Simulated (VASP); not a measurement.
BN, 4 atoms in the cell. Symmetry: P6_3mc, No. 186, hexagonal system. The conventional cell has a = 2.540 Å, b = 2.540 Å, c = 4.200 Å, α = 90.00°, β = 90.00°, γ = 120.00°. B (site symmetry 3m) has 4 N at 1.55 to 1.58 Å within 2.1 Å. N (site symmetry 3m) has 4 B at 1.55 to 1.58 Å within 2.1 Å. 

- Program: VASP 6.6.1
- Task: single point
- Functional: PBE
- Potentials or basis: VASP PAW PBE potentials, release 64 (B, N)
- Cutoff: 600 eV
- k mesh: 12 × 12 × 6
- Occupations: gaussian, width 0.02 eV
- Spin: no spin polarisation
- Dipole correction: no
- Further INCAR settings: ALGO = Normal; EDIFF = 1e-06; NBANDS = 16

Potentials or basis: VASP PAW PBE potentials, release 64 (B, N).

Launch:

```bash
$ cat potpaw_PBE.64/B/POTCAR potpaw_PBE.64/N/POTCAR > POTCAR
$ mpirun -np 1 vasp_std > vasp.out
```

Hardware: 1 thread of Intel Xeon 8481C, with other jobs on the host.

**Question.** How long does it take, and how much memory?

**Answer.** Run time: 28 s on 1 thread of Intel Xeon 8481C, on a shared host, peak memory 0.15 GiB. Counts: scf iterations 13, k points 76.
